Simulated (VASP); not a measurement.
# Na3SBr (Pm-3m) in VASP: a series of runs

The runs below take Na3SBr through single point, with r2SCAN.

Everything below comes from runs of VASP 6.6.1. Logs are shortened: lines on timing, memory, paths and dates and some standing lists are left out, and cuts for length are marked.

### 1 The cell of the first run

It takes space group Pm-3m (No. 221, cubic). Conventional cell: a = 5.319 Å, b = 5.319 Å, c = 5.319 Å, α = 90.00°, β = 90.00°, γ = 90.00°. Br (site symmetry m-3m) has 12 Na at 3.76 Å and 8 S at 4.61 Å within 4.9 Å. Within 3.5 Å of S (site symmetry m-3m) lie 6 Na at 2.66 Å. Within 3.5 Å of Na (site symmetry 4/mmm) lie 2 S at 2.66 Å.

### 2 Single point, r2SCAN (30.09 Å³/atom)

File POSCAR:

```
Na3SBr
1.0
    5.3186675630      0.0000000000      0.0000000000
    0.0000000000      5.3186675630      0.0000000000
    0.0000000000      0.0000000000      5.3186675630
Br S Na
1 1 3
Direct
    0.0000000000      0.0000000000      0.0000000000
    0.5000000000      0.5000000000      0.5000000000
    0.5000000000      0.5000000000      0.0000000000
    0.5000000000      0.0000000000      0.5000000000
    0.0000000000      0.5000000000      0.5000000000
```

File INCAR.step1:

```
SYSTEM = Na3SBr
ALGO = Normal
EDIFF = 1E-4
ENCUT = 520
GGA = PE
ISMEAR = 0
LASPH = .TRUE.
LCHARG = .FALSE.
LREAL = .FALSE.
LWAVE = .TRUE.
NBANDS = 25
NELM = 80
PREC = Accurate
SIGMA = 0.01
```

File INCAR.step2:

```
SYSTEM = Na3SBr
ALGO = Normal
EDIFF = 1E-7
ENCUT = 520
ISIF = 2
ISMEAR = 0
ISTART = 1
LASPH = .TRUE.
LCHARG = .FALSE.
LMIXTAU = .TRUE.
LREAL = .FALSE.
LWAVE = .FALSE.
METAGGA = R2SCAN
NBANDS = 25
NELM = 80
PREC = Accurate
SIGMA = 0.01
```

File KPOINTS:

```
k-points
0
G
  4 4 4
  0 0 0
```

Potentials or basis: VASP PAW PBE potentials, release 64 (Br, S, Na_pv).

Started as:

```sh
cat potpaw_PBE.64/Br/POTCAR potpaw_PBE.64/S/POTCAR potpaw_PBE.64/Na_pv/POTCAR > POTCAR
cp INCAR.step1 INCAR
mpirun -np 1 vasp_std > vasp.out
cp INCAR.step2 INCAR
mpirun -np 1 vasp_std > vasp.out
```

OUTCAR:

```text
SYSTEM = Na3SBr
   EDIFF = 1E-7
   ENCUT = 520
   ISIF = 2
   ISMEAR = 0
   ISTART = 1
   LASPH = .TRUE.
   LREAL = .FALSE.
   METAGGA = R2SCAN
   NELM = 80
   PREC = Accurate

 ion  position               nearest neighbor table
   1  0.000  0.000  0.000-
   2  0.500  0.500  0.500-   3 2.66   4 2.66   5 2.66   3 2.66   4 2.66   5 2.66
   3  0.500  0.500  0.000-   2 2.66   2 2.66
   4  0.500  0.000  0.500-   2 2.66   2 2.66
   5  0.000  0.500  0.500-   2 2.66   2 2.66

  LATTYP: Found a simple cubic cell.
 ALAT       =     5.3186675630

  Lattice vectors:

 A1 = (   5.3186675630,   0.0000000000,   0.0000000000)
 A2 = (   0.0000000000,   5.3186675630,   0.0000000000)
 A3 = (   0.0000000000,   0.0000000000,   5.3186675630)

Analysis of symmetry for initial positions (statically):
=====================================================================
 Subroutine PRICEL returns:
 Original cell was already a primitive cell.

 Routine SETGRP: Setting up the symmetry group for a
 simple cubic supercell.

 Subroutine GETGRP returns: Found 48 space group operations
 (whereof 48 operations were pure point group operations)
 out of a pool of 48 trial point group operations.

The static configuration has the point symmetry O_h .

Analysis of symmetry for dynamics (positions and initial velocities):
=====================================================================
 Subroutine PRICEL returns:
 Original cell was already a primitive cell.

 Routine SETGRP: Setting up the symmetry group for a
 simple cubic supercell.

 Subroutine GETGRP returns: Found 48 space group operations
 (whereof 48 operations were pure point group operations)
 out of a pool of 48 trial point group operations.

The dynamic configuration has the point symmetry O_h .

 Subroutine INISYM returns: Found 48 space group operations
 (whereof 48 operations are pure point group operations),
 and found     1 'primitive' translations

----------------------------------------------------------------------------------------

                                     Primitive cell

  volume of cell :     150.4557

  direct lattice vectors                    reciprocal lattice vectors
     5.318667563  0.000000000  0.000000000     0.188017015  0.000000000  0.000000000
     0.000000000  5.318667563  0.000000000     0.000000000  0.188017015  0.000000000
     0.000000000  0.000000000  5.318667563     0.000000000  0.000000000  0.188017015

  length of vectors
     5.318667563  5.318667563  5.318667563     0.188017015  0.188017015  0.188017015

  position of ions in fractional coordinates (direct lattice)
     0.000000000  0.000000000  0.000000000
     0.500000000  0.500000000  0.500000000
     0.500000000  0.500000000  0.000000000
     0.500000000  0.000000000  0.500000000
     0.000000000  0.500000000  0.500000000

  ion indices of the primitive-cell ions
   primitive index   ion index
                 1           1
                 2           2
                 3           3
                 4           4
                 5           5

----------------------------------------------------------------------------------------

 KPOINTS: k-points

Automatic generation of k-mesh.
 Grid dimensions read from file:
 generate k-points for:    4    4    4

 Generating k-lattice:

  Cartesian coordinates                     Fractional coordinates (reciprocal lattice)
     0.047004254  0.000000000  0.000000000     0.250000000  0.000000000  0.000000000
     0.000000000  0.047004254  0.000000000     0.000000000  0.250000000  0.000000000
     0.000000000  0.000000000  0.047004254     0.000000000  0.000000000  0.250000000

  Length of vectors
     0.047004254  0.047004254  0.047004254

  Shift w.r.t. Gamma in fractional coordinates (k-lattice)
     0.000000000  0.000000000  0.000000000

 Subroutine IBZKPT returns following result:
 ===========================================

 Found     10 irreducible k-points:

 Following reciprocal coordinates:
            Coordinates               Weight
  0.000000  0.000000  0.000000      1.000000
  0.250000  0.000000  0.000000      6.000000
  0.500000  0.000000  0.000000      3.000000
  0.250000  0.250000  0.000000     12.000000
  0.500000  0.250000  0.000000     12.000000
  0.500000  0.500000  0.000000      3.000000
  0.250000  0.250000  0.250000      8.000000
  0.500000  0.250000  0.250000     12.000000
  0.500000  0.500000  0.250000      6.000000
  0.500000  0.500000  0.500000      1.000000
   k-points           NKPTS =     10   k-points in BZ     NKDIM =     10   number of bands    NBANDS=     25
   number of dos      NEDOS =    301   number of ions     NIONS =      5
   total plane-waves  NPLWV =  64000
   dimension x,y,z NGX =    40 NGY =   40 NGZ =   40
   dimension x,y,z NGXF=    80 NGYF=   80 NGZF=   80
   ions per type =               1   1   3
   NGX,Y,Z   is equivalent  to a cutoff of  12.50, 12.50, 12.50 a.u.
   NGXF,Y,Z  is equivalent  to a cutoff of  25.01, 25.01, 25.01 a.u.
 SYSTEM =  Na3SBr
   PREC   = accura    normal or accurate (medium, high low for compatibility)
   ISTART =      1    job   : 0-new  1-cont  2-samecut
   ICHARG =      0    charge: 1-file 2-atom 10-const
   ISPIN  =      1    spin polarized calculation?
   LNONCOLLINEAR =      F non collinear calculations
   LSORBIT =      F    spin-orbit coupling
   LASPH  =      T    aspherical Exc in radial PAW
   ENCUT  =  520.0 eV  38.22 Ry    6.18 a.u.   9.89  9.89  9.89*2*pi/ulx,y,z
   NELM   =     80;   NELMIN=  2; NELMDL=  0     # of ELM steps
   EDIFF  = 0.1E-06   stopping-criterion for ELM
   LREAL  =      F    real-space projection
   EDIFFG = 0.1E-05   stopping-criterion for IOM
   NSW    =      0    number of steps for IOM
   IBRION =     -1    ionic relax: 0-MD 1-quasi-New 2-CG
   NFREE  =      0    steps in history (QN), initial steepest desc. (CG)
   ISIF   =      2    stress and relaxation
   ISYM   =      2    0-nonsym 1-usesym 2-fastsym
   POTIM  = 0.5000    time-step for ionic-motion
   TEBEG  =    0.0;   TEEND  =   0.0 temperature during run
   PSTRESS=    0.0 pullay stress
   NELECT =      34.0000    total number of electrons
   NUPDOWN=      -1.0000    fix difference up-down
   EMIN   =  10.00;   EMAX   =-10.00  energy-range for DOS
   EFERMI =   0.00;   METHOD = LEGACY
   ISMEAR =     0;   SIGMA  =   0.01  broadening in eV -4-tet -1-fermi 0-gaus
   EFERMI_NEDOS =   21; number of points for ismear=-14 and -15
   IALGO  =     38    algorithm
   IMIX   =      4    mixing-type and parameters
     AMIX     =   0.40;   BMIX     =  1.00
     AMIX_MAG =   1.60;   BMIX_MAG =  1.00
  volume/ion in A,a.u.               =      30.09       203.06
  Fermi-wavevector in a.u.,A,eV,Ry     =   0.997160  1.884360 13.528661  0.994329
  Thomas-Fermi vector in A             =   2.129298
   LORBIT       =      0    0 simple, 1 ext, 2 COOP (PROOUT), +10 PAW based schemes
   METAGGA = R2SCAN    functional components
   LHFCALC =     F    Hartree Fock is set to
   AEXX    =    0.0000 exact exchange contribution
   IVDW    =     0    specifies the selected vdW correction
   LEPSILON=     F    determine dielectric tensor
   LRPA    =     F    only Hartree local field effects (RPA)
 non-spin polarized calculation
 Gauss-broadening in eV      SIGMA  =   0.01
  energy-cutoff  :      520.00
  volume of cell :      150.46
 maximum number of plane-waves:      4076
 NGX is ok and might be reduce to    40

 number of electron      33.9999957 magnetization

 Free energy of the ion-electron system (eV)
  ---------------------------------------------------
  ext. energy  EPLUGINS =         0.00000000
  ---------------------------------------------------
  free energy    TOTEN  =       -38.67755397 eV

  energy without entropy =      -38.67755397  energy(sigma->0) =      -38.67755397

 E-fermi :  -1.0882     XC(G=0):  -7.4136

 val. band max:       -1.1567790265   @ k =   0.0000   0.0000   0.0000
 cond. band min:       1.8339926798   @ k =   0.0000   0.0000   0.0000
 fundamental gap:      2.9907717063
 Fermi energy:        -1.0881616199

 k-point     1 :       0.0000    0.0000    0.0000
  band No.  band energies     occupation
      1     -24.3702      2.00000
      2     -24.3702      2.00000
      3     -24.3702      2.00000
      4     -24.3656      2.00000
      5     -24.3656      2.00000
      6     -24.3656      2.00000
[... 17 lines left out ...]
     24       8.4735      0.00000
     25       8.4735      0.00000

 k-point     2 :       0.2500    0.0000    0.0000
  band No.  band energies     occupation
      1     -24.3697      2.00000
      2     -24.3694      2.00000
      3     -24.3694      2.00000
      4     -24.3661      2.00000
      5     -24.3661      2.00000
      6     -24.3657      2.00000
[... 17 lines left out ...]
     24       7.7585      0.00000
     25       7.8650      0.00000

 k-point     3 :       0.5000    0.0000    0.0000
  band No.  band energies     occupation
      1     -24.3692      2.00000
      2     -24.3679      2.00000
      3     -24.3679      2.00000
      4     -24.3672      2.00000
      5     -24.3672      2.00000
      6     -24.3658      2.00000
[... 17 lines left out ...]
     24       7.3553      0.00000
     25       7.3553      0.00000

 k-point     4 :       0.2500    0.2500    0.0000
  band No.  band energies     occupation
      1     -24.3723      2.00000
      2     -24.3687      2.00000
      3     -24.3681      2.00000
      4     -24.3672      2.00000
      5     -24.3664      2.00000
      6     -24.3628      2.00000
[... 17 lines left out ...]
     24       6.9653      0.00000
     25       8.7648      0.00000
[... 85 lines left out ...]
 k-point     8 :       0.5000    0.2500    0.2500
  band No.  band energies     occupation
      1     -24.3739      2.00000
      2     -24.3730      2.00000
      3     -24.3718      2.00000
      4     -24.3632      2.00000
      5     -24.3617      2.00000
      6     -24.3608      2.00000
[... 17 lines left out ...]
     24       8.4627      0.00000
     25       9.1409      0.00000

 k-point     9 :       0.5000    0.5000    0.2500
  band No.  band energies     occupation
      1     -24.3760      2.00000
      2     -24.3734      2.00000
      3     -24.3734      2.00000
      4     -24.3613      2.00000
      5     -24.3613      2.00000
      6     -24.3588      2.00000
[... 17 lines left out ...]
     24       8.8238      0.00000
     25       9.2527      0.00000

 k-point    10 :       0.5000    0.5000    0.5000
  band No.  band energies     occupation
      1     -24.3760      2.00000
      2     -24.3760      2.00000
      3     -24.3760      2.00000
      4     -24.3588      2.00000
      5     -24.3588      2.00000
      6     -24.3588      2.00000
[... 17 lines left out ...]
     24       7.6923      0.00000
     25       8.1465      0.00000

------------------------ aborting loop because EDIFF is reached ----------------------------------------

  FORCE on cell =-STRESS in cart. coord.  units (eV):
  Direction    XX          YY          ZZ          XY          YZ          ZX
  --------------------------------------------------------------------------------------
  -------------------------------------------------------------------------------------
  Total       -1.0453438     -1.0453438     -1.0453438      0.0000000      0.0000000      0.0000000
  in kB      -11.1316927    -11.1316927    -11.1316927      0.0000000      0.0000000      0.0000000
  external PRESSURE =     -11.1316927 kB  Pullay stress =       0.0000000 kB

 VOLUME and BASIS-vectors are now :
 -----------------------------------------------------------------------------
  energy-cutoff  :      520.00
  volume of cell :      150.46
      direct lattice vectors                 reciprocal lattice vectors
     5.318667563  0.000000000  0.000000000     0.188017015  0.000000000  0.000000000
     0.000000000  5.318667563  0.000000000     0.000000000  0.188017015  0.000000000
     0.000000000  0.000000000  5.318667563     0.000000000  0.000000000  0.188017015

 POSITION                                       TOTAL-FORCE (eV/Angst)
 -----------------------------------------------------------------------------------
      0.00000      0.00000      0.00000         0.000000      0.000000      0.000000
      2.65933      2.65933      2.65933         0.000000      0.000000      0.000000
      2.65933      2.65933      0.00000         0.000000      0.000000      0.000000
      2.65933      0.00000      2.65933         0.000000      0.000000      0.000000
      0.00000      2.65933      2.65933         0.000000      0.000000      0.000000
 -----------------------------------------------------------------------------------
    total drift:                               -0.000000      0.000000     -0.000000

  FREE ENERGIE OF THE ION-ELECTRON SYSTEM (eV)
  ---------------------------------------------------
  free  energy   TOTEN  =       -38.6775539731 eV

  energy  without entropy=      -38.6775539731  energy(sigma->0) =      -38.67755397
```

Wall time 2.2 min (1 thread of Intel Xeon 8481C, shared host); peak memory 0.28 GiB.

Results:

```yaml
Free_energy: -38.6776 eV
Pressure: -1.1 GPa
Band_gap_on_the_k_mesh: 2.99 eV
```

Levels at points of the mesh, in eV from the valence-band top:
```csv
k point,band 14,band 15,band 16,band 17,band 18,band 19,band 20,band 21
"(0.00, 0.00, 0.00)",-1.29,0.00,0.00,0.00,2.99,5.66,5.66,8.53
"(0.50, 0.00, 0.00)",-1.16,-0.71,-0.15,-0.15,5.10,5.46,6.56,7.71
"(0.50, 0.50, 0.00)",-1.12,-0.21,-0.21,-0.12,4.77,5.46,7.06,7.06
"(0.50, 0.50, 0.50)",-1.44,-0.59,-0.59,-0.59,6.53,6.53,6.53,7.15
```

Caveat: the PAW data sets were made with another functional, which shifts forces and pressure a little.

[end of part 1 of 2]
